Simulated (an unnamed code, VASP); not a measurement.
## Two plane-wave programs on YSbI6

```
CELL_PARAMETERS angstrom
3.36570 -3.99214 0.00000
3.36570 3.99214 0.00000
0.00000 0.00000 12.58842
ATOMIC_POSITIONS crystal
Y 0.50000 0.50000 0.00000
Sb 0.00000 0.00000 0.00000
I 0.50000 0.50000 0.50000
I 0.00000 0.00000 0.50000
I 0.00000 0.50000 0.16857
I 0.50000 0.00000 0.83143
I 0.00000 0.50000 0.83143
I 0.50000 0.00000 0.16857
```

Alike in both runs: task relaxation of cell and atoms; functional PBE; k mesh 4 × 4 × 2; occupations gaussian, width 0.1 eV; no spin polarisation.

|  | VASP | unnamed code |
| --- | --- | --- |
| version | VASP 6.6.1 | unnamed code |
| potentials or method | VASP PAW PBE potentials, release 64 (Y_sv, Sb, I) | scalar-relativistic, plane waves, PAW |
| plane-wave cutoff (eV) | 600 | 420 |
| valence electrons in the cell | 58 | 128 |

The unnamed code gave:

| Quantity | Value |
| --- | --- |
| gap on the k mesh at the Fermi level, each at its own relaxed structure (eV) | none |
| relaxed volume (Å³/atom) | 36.42 |
| relaxed length of the cell vector where the two differ most in proportion (Å) | 10.281 |

Q: Which values does VASP return?

A: gap on the k mesh at the Fermi level, each at its own relaxed structure (eV): none; relaxed volume (Å³/atom): 36.87; relaxed length of the cell vector where the two differ most in proportion (Å): 10.376.

A gap of «none» marks a metal or a gap that the smearing closes. VASP's potentials hold 58 valence electrons a cell and the unnamed code's 128, so a difference there can come from the potentials and not from the codes.

Spin-orbit coupling is off throughout.

Cost of the runs:

|  | VASP | unnamed code |
| --- | --- | --- |
| wall time | not given | 6.8 min |
| run on | 1 core | 1 thread |
| processor | AMD EPYC 9R45 (Zen 5) | Intel Xeon at 2.5 GHz (Skylake/Cascade Lake) |
| launch command | `mpirun -np 1 vasp_std > vasp.out` | `dft run input.yaml --threads 1 --pin off --max-ram 2560MiB --backend cpu --events-out ev --progress --plain --runs-dir out` |

Each time is that of a single run on a host shared with other jobs, which can slow it. The unnamed code's time covers its whole relaxation, of 8 steps. The unnamed code was a development build. These times show the scale of the cost.
